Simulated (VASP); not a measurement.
Mo3W: relaxation of cell and atoms with PBE

Mo3W:

```
Mo W
1.0
     2.60685    0.00000    0.00000
     0.00000    2.60685    0.00000
     0.00000    0.00000   10.54262
Mo W
3 1
Direct
  0.00000 0.00000 0.21363
  0.00000 0.00000 0.50000
  0.00000 0.00000 0.78637
  0.00000 0.00000 0.00000
```

The cell was built from a structure type or drawn by symmetry, and may not be a known phase.

* Program: VASP 6.6.1
* Task: relaxation of cell and atoms
* Functional: PBE
* Potentials or basis: VASP PAW PBE potentials, release 64 (Mo_sv, W_sv)
* Cutoff: 500 eV
* k mesh: 7 × 7 × 2
* Occupations: gaussian, width 0.2 eV
* Spin: no spin polarisation
* Dipole correction: no
* Further INCAR settings: ALGO = Normal; EDIFF = 1e-07; IBRION = 2; EDIFFG = -0.08; NSW = 36; ISIF = 3

The relaxed volume is 17.78 Å³/atom, the relaxed cell is a = 2.594 Å, b = 2.594 Å, c = 10.570 Å, α = 90.00°, β = 90.00°, γ = 90.00° and the space group after relaxing (to 0.1 Å) is P4/mmm (No. 123). The energy gained by relaxing is 406.3 meV/atom and the ionic steps are 12. The pressure after relaxing is 0.2 GPa, the largest force after relaxing is 0.080 eV/Å and the band gap on the k mesh is zero (bands 28 and 29 overlap by 1.29 eV).

Forces on the atoms (eV/Å):
```
Mo   0.000  0.000  0.080
Mo   0.000  0.000  0.000
Mo   0.000  0.000 -0.080
W    0.000  0.000  0.000
```

Stress tensor (GPa, compression positive):
```
 0.38  0.00  0.00
 0.00  0.38  0.00
 0.00  0.00 -0.28
```

The path:
```csv
step,energy change (eV),largest force (eV/Å),pressure (GPa),volume (Å³)
1,0.0000,5.0912,14.25,71.64
2,0.2613,0.0407,-24.01,89.05
3,-0.9045,1.1661,-9.77,78.54
4,-0.9302,1.4576,-7.67,77.60
5,-0.9331,1.6587,-6.35,77.07
6,-1.2767,1.3997,3.12,71.66
7,-1.3042,1.3772,8.28,69.52
8,-1.4765,0.9182,6.59,69.46
9,-1.5965,0.0430,5.27,69.34
10,-1.6241,0.0920,-0.30,71.30
11,-1.6244,0.0884,0.19,71.11
12,-1.6253,0.0796,0.16,71.12
```

Final structure:
```
Mo W
1.0
     2.59385    0.00000    0.00000
     0.00000    2.59385    0.00000
     0.00000    0.00000   10.56997
Mo W
3 1
Direct
  0.00000 0.00000 0.24992
  0.00000 0.00000 0.50000
  0.00000 0.00000 0.75008
  0.00000 0.00000 0.00000
```

Levels at points of the mesh, in eV from the Fermi level:
| k point | band 26 | band 27 | band 28 | band 29 | band 30 | band 31 |
| --- | --- | --- | --- | --- | --- | --- |
| (0.00, 0.00, 0.00) | -2.24 | -2.14 | -0.17 | 0.93 | 0.93 | 2.08 |
| (0.00, 0.00, 0.50) | -3.46 | -0.81 | -0.54 | 1.19 | 1.19 | 1.39 |

Run time: 4.1 min on 1 thread of AMD EPYC 9R45 96-Core Processor (Zen 5) (shared host), peak memory 0.18 GiB.

Caveat: spin-orbit coupling is left out, which moves the levels of the heavy elements; the relaxation stopped at a loose force limit of 0.08 eV/Å, so its end isn't a converged minimum.
